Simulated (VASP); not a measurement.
# PtS2: single point with PBEsol

Crystal: PtS2.

```xyz
12
Lattice="7.1053 0.0000 0.0000 -3.5526 6.1534 0.0000 0.0000 0.0000 5.1227" Properties=species:S:1:pos:R:3 pbc="T T T"
Pt    0.0306   -0.0317   -0.0121
Pt   -1.7573    3.0724    0.0360
Pt    3.5477    0.0262   -0.0132
Pt    1.7219    3.0826   -0.0439
S     0.0399    2.1268    1.2173
S     1.8393    1.0814    3.7973
S    -1.8219    5.1314    1.3941
S     0.0212    4.0147    4.0003
S     3.5027    2.0014    1.1738
S     5.2825    1.1004    3.9034
S     1.8282    5.0464    1.2313
S     3.5778    4.1342    3.9749
```

```yaml
Program: VASP 6.6.1
Task: single point
Functional: PBEsol
Potentials_or_basis: VASP PAW PBE potentials, release 64 (Pt, S)
Cutoff: 520 eV
k_mesh: 3 × 3 × 4
Occupations: fermi-dirac, width 0.086 eV
Spin: no spin polarisation
```

The pressure is -0.5 GPa. The largest force is 2.585 eV/Å. The band gap on the k mesh is 0.62 eV.

Forces on the atoms (eV/Å):
```
Pt  -0.323  1.392  0.620
Pt  -0.951  0.298  0.749
Pt   0.041 -1.130  0.331
Pt   2.384 -0.608  0.796
S   -0.428 -1.323  0.042
S   -0.638 -0.731  0.868
S    0.534  0.057 -1.611
S   -1.100  1.718 -1.244
S    0.266  0.699  0.226
S    0.669 -0.811  0.103
S   -0.466  0.996 -0.259
S    0.013 -0.557 -0.620
```

Stress tensor (GPa, compression positive):
```
-0.44 -0.45  0.63
-0.45  0.16  0.88
 0.63  0.88 -1.33
```

Levels at points of the mesh, in eV from the valence-band top:
```tsv
k point	band 42	band 43	band 44	band 45	band 46	band 47
(0.00, 0.00, 0.00)	-0.96	-0.92	-0.01	1.31	1.46	1.51
(0.00, 0.00, 0.50)	-1.20	-1.16	-1.10	1.52	1.56	1.74
```

Wall time 3.5 min on 1 thread of Intel(R) Xeon(R) Platinum 8488C (Sapphire Rapids) (shared host), peak memory 0.42 GiB.

Caveat: the PAW data sets were made with another functional, which shifts forces and pressure a little; spin-orbit coupling is left out, which moves the levels of the heavy elements. A k mesh can miss the band edges.
